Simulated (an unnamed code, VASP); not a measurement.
# One calculation of Te4Mo5, two programs

```
Te Mo
1.0
     0.00000    0.00000    3.81384
     5.13837   -5.13837    1.90692
     5.13837    5.13837   -1.90692
Te Mo
4 5
Cartesian
  5.7437 -2.2640 1.9069
  7.4023 0.6053 0.0000
  4.5331 2.2640 1.9069
  2.8744 -0.6053 3.8138
  0.0000 0.0000 0.0000
  8.3694 -1.2825 1.9069
  6.4209 3.2310 0.0000
  1.9074 1.2825 1.9069
  3.8558 -3.2310 3.8138
```

Alike in both runs: task single point; functional LDA; k mesh 6 × 6 × 6; occupations methfessel-paxton of order 1, width 0.025 eV; no spin polarisation; Hubbard terms Mo d U = 1.28 eV.

```csv
,VASP,unnamed code
version,VASP 6.6.1,unnamed code
potentials or method,"VASP PAW LDA potentials, release 64 (Te, Mo_sv)",PAW plane waves
plane-wave cutoff (eV),520,420
valence electrons in the cell,94,134
```

The unnamed code gave:

| Item | Value |
| --- | --- |
| gap on the k mesh at the Fermi level (eV) | none |
| pressure (GPa) | -15.9 |
| traceless stress, the component that is largest in VASP (GPa) | 0.15 |
| rms of the force components (eV/Å) | 0.527 |

Problem. Estimate VASP's values.

Solution. gap on the k mesh at the Fermi level (eV): none; pressure (GPa): -14.9; traceless stress, the component that is largest in VASP (GPa): 0.15; rms of the force components (eV/Å): 0.498.

LDA's correlation is that of Perdew and Zunger in VASP and of Perdew and Wang (1992) in the unnamed code. The programs project onto different local orbitals, so the same U acts differently, and such runs can settle in different states. Atom by atom the forces differ by 0.041 eV/Å (rms over components). A gap of «none» marks a metal or a gap that the smearing closes. VASP's potentials hold 94 valence electrons a cell and the unnamed code's 134, so a difference there can come from the potentials and not from the codes. The unnamed code's warnings: filled band counts differ across k points.

Spin-orbit coupling is off throughout.

Cost of the runs:

- unnamed code: 67 s of wall time on 1 thread of an Intel Xeon Platinum 8488C (Sapphire Rapids), started by `dft run input.yaml --threads 1 --pin off --max-ram 2560MiB --backend cpu --events-out ev --progress --plain --runs-dir out`.

Each run was timed once on a shared host, so it is rough. A time includes anything else that the run computed. The unnamed code was a development build.
